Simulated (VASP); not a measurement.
# Ba (Cmmm) in VASP: a series of runs, part 2 of 3

VASP 6.6.1. The steps go on from the part before.

## Step 3: Single point, r2SCAN (strain +0.030 along x and y, -0.030 along z)

Contents of POSCAR:

```
Ba
1.0
    2.0136500000     -3.7595000000      0.0000000000
    2.0136500000      3.7595000000      0.0000000000
    0.0000000000      0.0000000000      5.5290000000
Ba
1
Direct
    0.0000000000      0.0000000000      0.0000000000
```

Contents of INCAR.step1:

```
ALGO     = Normal         # electronic algorithm
EDIFF    = 1E-4           # SCF threshold, eV
ENCUT    = 520            # plane-wave cutoff, eV
GGA      = PE             # functional
ISMEAR   = 0              # smearing method
LASPH    = T              # aspherical terms in the spheres
LCHARG   = F              # write CHGCAR
LREAL    = F              # projectors in reciprocal space
LWAVE    = T              # write WAVECAR
NBANDS   = 11             # bands
NELM     = 100            # most SCF steps
PREC     = Accurate       # precision mode
SIGMA    = 0.15           # smearing width, eV
```

Contents of INCAR.step2:

```
ALGO     = Normal         # electronic algorithm
EDIFF    = 1E-6           # SCF threshold, eV
ENCUT    = 520            # plane-wave cutoff, eV
ISIF     = 2              # what is computed and relaxed
ISMEAR   = 0              # smearing method
ISTART   = 1            
LASPH    = T              # aspherical terms in the spheres
LCHARG   = T              # write CHGCAR
LELF     = T              # ELF
LMIXTAU  = T            
LREAL    = F              # projectors in reciprocal space
LVHAR    = T            
LWAVE    = F              # write WAVECAR
METAGGA  = R2SCAN         # meta-GGA
NBANDS   = 11             # bands
NELM     = 100            # most SCF steps
PREC     = Accurate       # precision mode
SIGMA    = 0.15           # smearing width, eV
```

Contents of KPOINTS:

```
k-points
0
Gamma
  14 14 8
```

Potentials or basis: VASP PAW PBE potentials, release 64 (Ba_sv).

Launch:

```console
> cat potpaw_PBE.64/Ba_sv/POTCAR > POTCAR
> cp INCAR.step1 INCAR
> mpirun -np 1 vasp_std > vasp.out
> cp INCAR.step2 INCAR
> mpirun -np 1 vasp_std > vasp.out
```

OUTCAR:

```text
EDIFF = 1E-6
   ENCUT = 520
   ISIF = 2
   ISMEAR = 0
   ISTART = 1
   LASPH = T
   LREAL = F
   METAGGA = R2SCAN
   NELM = 100
   PREC = Accurate

 ion  position               nearest neighbor table
   1  0.000  0.000  0.000-

  LATTYP: Found a base centered orthorhombic cell.
 ALAT       =     4.0273000000
 B/A-ratio  =     1.8670076726
 C/A-ratio  =     1.3728800934

  Lattice vectors:

 A1 = (   2.0136500000,  -3.7595000000,   0.0000000000)
 A2 = (   2.0136500000,   3.7595000000,   0.0000000000)
 A3 = (   0.0000000000,   0.0000000000,   5.5290000000)

Analysis of symmetry for initial positions (statically):
=====================================================================
 Subroutine PRICEL returns:
 Original cell was already a primitive cell.

 Routine SETGRP: Setting up the symmetry group for a
 base centered orthorhombic supercell.

 Subroutine GETGRP returns: Found  8 space group operations
 (whereof  8 operations were pure point group operations)
 out of a pool of  8 trial point group operations.

The static configuration has the point symmetry D_2h.

Analysis of symmetry for dynamics (positions and initial velocities):
=====================================================================
 Subroutine PRICEL returns:
 Original cell was already a primitive cell.

 Routine SETGRP: Setting up the symmetry group for a
 base centered orthorhombic supercell.

 Subroutine GETGRP returns: Found  8 space group operations
 (whereof  8 operations were pure point group operations)
 out of a pool of  8 trial point group operations.

The dynamic configuration has the point symmetry D_2h.

 Subroutine INISYM returns: Found  8 space group operations
 (whereof  8 operations are pure point group operations),
 and found     1 'primitive' translations

----------------------------------------------------------------------------------------

                                     Primitive cell

  volume of cell :      83.7126

  direct lattice vectors                    reciprocal lattice vectors
     2.013650000 -3.759500000  0.000000000     0.248305316 -0.132996409  0.000000000
     2.013650000  3.759500000  0.000000000     0.248305316  0.132996409  0.000000000
     0.000000000  0.000000000  5.529000000     0.000000000  0.000000000  0.180864532

  length of vectors
     4.264812607  4.264812607  5.529000000     0.281679916  0.281679916  0.180864532

  position of ions in fractional coordinates (direct lattice)
     0.000000000  0.000000000  0.000000000

  ion indices of the primitive-cell ions
   primitive index   ion index
                 1           1

----------------------------------------------------------------------------------------

 KPOINTS: k-points

Automatic generation of k-mesh.
 Grid dimensions read from file:
 generate k-points for:   14   14    8

 Generating k-lattice:

  Cartesian coordinates                     Fractional coordinates (reciprocal lattice)
     0.017736094 -0.009499744  0.000000000     0.071428571 -0.000000000  0.000000000
     0.017736094  0.009499744  0.000000000    -0.000000000  0.071428571  0.000000000
     0.000000000  0.000000000  0.022608067     0.000000000  0.000000000  0.125000000

  Length of vectors
     0.020119994  0.020119994  0.022608067

  Shift w.r.t. Gamma in fractional coordinates (k-lattice)
     0.000000000  0.000000000  0.000000000

 Subroutine IBZKPT returns following result:
 ===========================================

 Found    285 irreducible k-points:

 Following reciprocal coordinates:
            Coordinates               Weight
  0.000000  0.000000  0.000000      1.000000
  0.071429  0.000000  0.000000      4.000000
  0.142857  0.000000  0.000000      4.000000
  0.214286  0.000000  0.000000      4.000000
  0.285714  0.000000  0.000000      4.000000
  0.357143  0.000000  0.000000      4.000000
[... 16 lines left out ...]
  0.214286  0.142857  0.000000      4.000000
  0.285714  0.142857  0.000000      4.000000
 [... further k-points ...]
   k-points           NKPTS =    285   k-points in BZ     NKDIM =    285   number of bands    NBANDS=     11
   number of dos      NEDOS =    301   number of ions     NIONS =      1
   total plane-waves  NPLWV =  43008
   dimension x,y,z NGX =    32 NGY =   32 NGZ =   42
   dimension x,y,z NGXF=    64 NGYF=   64 NGZF=   84
   ions per type =               1
   NGX,Y,Z   is equivalent  to a cutoff of  12.47, 12.47, 12.63 a.u.
   NGXF,Y,Z  is equivalent  to a cutoff of  24.95, 24.95, 25.26 a.u.
 SYSTEM =  unknown system
   PREC   = accura    normal or accurate (medium, high low for compatibility)
   ISTART =      1    job   : 0-new  1-cont  2-samecut
   ICHARG =      0    charge: 1-file 2-atom 10-const
   ISPIN  =      1    spin polarized calculation?
   LNONCOLLINEAR =      F non collinear calculations
   LSORBIT =      F    spin-orbit coupling
   LASPH  =      T    aspherical Exc in radial PAW
   ENCUT  =  520.0 eV  38.22 Ry    6.18 a.u.   7.93  7.93 10.28*2*pi/ulx,y,z
   NELM   =    100;   NELMIN=  2; NELMDL=  0     # of ELM steps
   EDIFF  = 0.1E-05   stopping-criterion for ELM
   LREAL  =      F    real-space projection
   EDIFFG = 0.1E-04   stopping-criterion for IOM
   NSW    =      0    number of steps for IOM
   IBRION =     -1    ionic relax: 0-MD 1-quasi-New 2-CG
   NFREE  =      0    steps in history (QN), initial steepest desc. (CG)
   ISIF   =      2    stress and relaxation
   ISYM   =      2    0-nonsym 1-usesym 2-fastsym
   POTIM  = 0.5000    time-step for ionic-motion
   TEBEG  =    0.0;   TEEND  =   0.0 temperature during run
   PSTRESS=    0.0 pullay stress
   NELECT =      10.0000    total number of electrons
   NUPDOWN=      -1.0000    fix difference up-down
   EMIN   =  10.00;   EMAX   =-10.00  energy-range for DOS
   EFERMI =   0.00;   METHOD = LEGACY
   ISMEAR =     0;   SIGMA  =   0.15  broadening in eV -4-tet -1-fermi 0-gaus
   EFERMI_NEDOS =   21; number of points for ismear=-14 and -15
   IALGO  =     38    algorithm
   IMIX   =      4    mixing-type and parameters
     AMIX     =   0.40;   BMIX     =  1.00
     AMIX_MAG =   1.60;   BMIX_MAG =  1.00
  volume/ion in A,a.u.               =      83.71       564.92
  Fermi-wavevector in a.u.,A,eV,Ry     =   0.806265  1.523620  8.844653  0.650064
  Thomas-Fermi vector in A             =   1.914665
   LORBIT       =      0    0 simple, 1 ext, 2 COOP (PROOUT), +10 PAW based schemes
   METAGGA = R2SCAN    functional components
   LHFCALC =     F    Hartree Fock is set to
   AEXX    =    0.0000 exact exchange contribution
   IVDW    =     0    specifies the selected vdW correction
   LEPSILON=     F    determine dielectric tensor
   LRPA    =     F    only Hartree local field effects (RPA)
 non-spin polarized calculation
 Gauss-broadening in eV      SIGMA  =   0.15
  energy-cutoff  :      520.00
  volume of cell :       83.71
 maximum number of plane-waves:      2286
   NGX = 15   NGY = 15   NGZ = 21

 number of electron      10.0000001 magnetization

 Free energy of the ion-electron system (eV)
  ---------------------------------------------------
  ext. energy  EPLUGINS =         0.00000000
  ---------------------------------------------------
  free energy    TOTEN  =       -25.89283271 eV

  energy without entropy =      -25.86577019  energy(sigma->0) =      -25.87930145

 E-fermi :   0.7548     XC(G=0):  -6.7916

 val. band max:        0.7463809340   @ k =  -0.2857   0.2857   0.3750
 cond. band min:       0.7569560005   @ k =   0.5000   0.0714   0.3750
 fundamental gap:      0.0105750665
 Fermi energy:         0.7547556356

 k-point     1 :       0.0000    0.0000    0.0000
  band No.  band energies     occupation
      1     -29.5361      2.00000
      2     -14.3369      2.00000
      3     -13.9552      2.00000
      4     -13.9140      2.00000
      5      -1.7732      2.00000
      6       0.8616      0.31398
      7       2.3966      0.00000
      8       3.2803      0.00000
      9       4.3801      0.00000
     10       4.8977      0.00000
     11       5.1382      0.00000
[... 309 lines left out ...]
 k-point    24 :       0.2857    0.1429    0.0000
  band No.  band energies     occupation
      1     -29.4663      2.00000
      2     -14.5637      2.00000
      3     -14.2394      2.00000
      4     -14.1070      2.00000
      5       0.3089      1.99997
      6       1.2687      0.00000
      7       1.9966      0.00000
      8       2.4820      0.00000
      9       3.9670      0.00000
     10       5.0010      0.00000
     11       6.9930      0.00000

 [... further k-points ...]

------------------------ aborting loop because EDIFF is reached ----------------------------------------

  FORCE on cell =-STRESS in cart. coord.  units (eV):
  Direction    XX          YY          ZZ          XY          YZ          ZX
  --------------------------------------------------------------------------------------
  -------------------------------------------------------------------------------------
  Total        1.0516934      0.4312392     -1.1631852     -0.0000000      0.0000000      0.0000000
  in kB       20.1283906      8.2534992    -22.2622359     -0.0000000      0.0000000      0.0000000
  external PRESSURE =       2.0398846 kB  Pullay stress =       0.0000000 kB

 VOLUME and BASIS-vectors are now :
 -----------------------------------------------------------------------------
  energy-cutoff  :      520.00
  volume of cell :       83.71
      direct lattice vectors                 reciprocal lattice vectors
     2.013650000 -3.759500000  0.000000000     0.248305316 -0.132996409  0.000000000
     2.013650000  3.759500000  0.000000000     0.248305316  0.132996409  0.000000000
     0.000000000  0.000000000  5.529000000     0.000000000  0.000000000  0.180864532

 POSITION                                       TOTAL-FORCE (eV/Angst)
 -----------------------------------------------------------------------------------
      0.00000      0.00000      0.00000        -0.000000     -0.000000      0.000000
 -----------------------------------------------------------------------------------
    total drift:                                0.000000      0.000000     -0.000000

  FREE ENERGIE OF THE ION-ELECTRON SYSTEM (eV)
  ---------------------------------------------------
  free  energy   TOTEN  =       -25.8928327128 eV

  energy  without entropy=      -25.8657701874  energy(sigma->0) =      -25.87930145
```

Run time: 6.2 min. Hardware: 1 thread of Intel Xeon 6975P-C (Granite Rapids), shared host; peak memory 0.41 GiB.

What came out:

* Free energy: -25.8928 eV
* Pressure: 0.2 GPa
* Band gap on the k mesh: zero (bands 5 and 6 overlap by 0.93 eV)

Stress tensor (GPa, compression positive):
```
 2.01  0.00  0.00
 0.00  0.83  0.00
 0.00  0.00 -2.23
```

Levels at points of the mesh, in eV from the Fermi level:
```
           k point  band 3  band 4  band 5  band 6  band 7  band 8
(0.00, 0.00, 0.00)  -14.71  -14.67   -2.53    0.11    1.64    2.53
(0.50, 0.00, 0.00)  -14.98  -14.86   -0.73    0.99    1.47    1.55
(0.50, 0.50, 0.00)  -15.01  -14.78   -0.67    1.00    1.07    1.26
(0.00, 0.00, 0.50)  -14.71  -14.67   -1.75   -0.32    1.69    2.57
(0.50, 0.00, 0.50)  -15.00  -14.86   -0.50   -0.13    2.92    2.98
(0.50, 0.50, 0.50)  -15.03  -14.78   -0.42   -0.22    2.43    2.66
```

Caveat: the cell differs from its parent crystal (strain +0.030 along x and y, -0.030 along z); the PAW data sets were made with another functional, which shifts forces and pressure a little; spin-orbit coupling is left out, which moves the levels of the heavy elements.

## Step 4: Single point, r2SCAN (strain +0.000 along x and y, +0.030 along z)

Contents of POSCAR:

```
Ba
1.0
    1.9550000000     -3.6500000000      0.0000000000
    1.9550000000      3.6500000000      0.0000000000
    0.0000000000      0.0000000000      5.8710000000
Ba
1
Direct
    0.0000000000      0.0000000000      0.0000000000
```

Contents of INCAR.step1:

```
ALGO = Normal
EDIFF = 1E-4
ENCUT = 520
GGA = PE
ISMEAR = 0
LASPH = True
LCHARG = False
LREAL = False
LWAVE = True
NBANDS = 11
NELM = 80
PREC = Accurate
SIGMA = 0.15
```

Contents of INCAR.step2:

```
ALGO = Normal
EDIFF = 1E-7
ENCUT = 520
ISIF = 2
ISMEAR = 0
ISTART = 1
LASPH = True
LCHARG = True
LELF = True
LMIXTAU = True
LREAL = False
LVHAR = True
LWAVE = False
METAGGA = R2SCAN
NBANDS = 11
NELM = 80
PREC = Accurate
SIGMA = 0.15
```

KPOINTS is that of step 3.

Launch:

```console
> cat potpaw_PBE.64/Ba_sv/POTCAR > POTCAR
> cp INCAR.step1 INCAR
> mpirun -np 1 vasp_std > vasp.out
> cp INCAR.step2 INCAR
> mpirun -np 1 vasp_std > vasp.out
```

Run time: 8.1 min. Hardware: 1 thread of Intel Xeon 6975P-C (Granite Rapids), shared host; peak memory 0.42 GiB.

Results (log left out):

| Item | Value |
| --- | --- |
| Free energy | -25.7692 eV |
| Pressure | 0.7 GPa |
| Band gap on the k mesh | zero (bands 5 and 6 overlap by 1.14 eV) |

Stress tensor (GPa, compression positive):
```
 2.78  0.00  0.00
 0.00  1.50  0.00
 0.00  0.00 -2.17
```

Levels at points of the mesh, in eV from the Fermi level:
```csv
k point,band 1,band 2,band 3,band 4,band 5,band 6,band 7,band 8,band 9,band 10
"(0.00, 0.00, 0.00)",-30.23,-15.07,-14.57,-14.51,-2.47,-0.04,1.67,2.63,3.12,4.32
"(0.50, 0.00, 0.00)",-30.12,-15.46,-14.92,-14.76,-0.81,0.71,1.75,1.80,3.53,5.78
"(0.50, 0.50, 0.00)",-30.15,-15.34,-14.96,-14.65,-0.70,0.69,1.38,1.42,3.98,5.73
"(0.00, 0.00, 0.50)",-30.23,-15.08,-14.57,-14.51,-1.86,-0.35,1.69,2.25,2.66,4.17
"(0.50, 0.00, 0.50)",-30.12,-15.46,-14.93,-14.76,-0.68,-0.09,3.13,3.14,3.26,3.53
"(0.50, 0.50, 0.50)",-30.15,-15.33,-14.97,-14.65,-0.55,-0.19,2.60,2.82,3.31,3.77
```

Caveat: the cell differs from its parent crystal (strain +0.000 along x and y, +0.030 along z); the PAW data sets were made with another functional, which shifts forces and pressure a little; spin-orbit coupling is left out, which moves the levels of the heavy elements.

(Continued in part 3 of 3.)
